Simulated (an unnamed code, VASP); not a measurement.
# InSe in VASP and in the unnamed code

```
In Se
1.0
     0.00000    2.83486    2.83486
     2.83486    0.00000    2.83486
     2.83486    2.83486    0.00000
In Se
1 1
Direct
  0.00000 0.00000 0.00000
  0.50000 0.50000 0.50000
```

Alike in both runs: task single point; functional r2SCAN; dispersion D3(BJ); k mesh 14 × 14 × 14; occupations gaussian, width 0.05 eV; no spin polarisation.

```csv
,VASP,unnamed code
version,VASP 6.6.1,unnamed code
potentials or method,"VASP PAW PBE potentials, release 64 (In_d, Se)","scalar-relativistic, plane waves, PAW"
plane-wave cutoff (eV),520,500
valence electrons in the cell,19,29
```

VASP gave:

```
gap on the k mesh at the Fermi level (eV) : none
pressure (GPa)                            : 6.1
```

Problem. Which values does the unnamed code return?

Solution. gap on the k mesh at the Fermi level (eV): none; pressure (GPa): 6.0.

VASP's potentials were made for PBE, not for r2SCAN. A gap of «none» marks a metal or a gap that the smearing closes. VASP's potentials hold 19 valence electrons a cell and the unnamed code's 29, so a difference there can come from the potentials and not from the codes. The unnamed code's warnings: dispersion damping borrowed.

Run times:

- unnamed code: 13 s of wall time on 1 thread of an Intel Xeon Platinum 8175M (Skylake/Cascade Lake), started by `dft run input.yaml --threads 1 --pin off --max-ram 2560MiB --backend cpu --events-out ev --progress --plain --runs-dir out`.

Each run was timed once on a host shared with other jobs, which can slow it. A time includes anything else that the run computed. The unnamed code was a development build. These times show the scale of the cost.
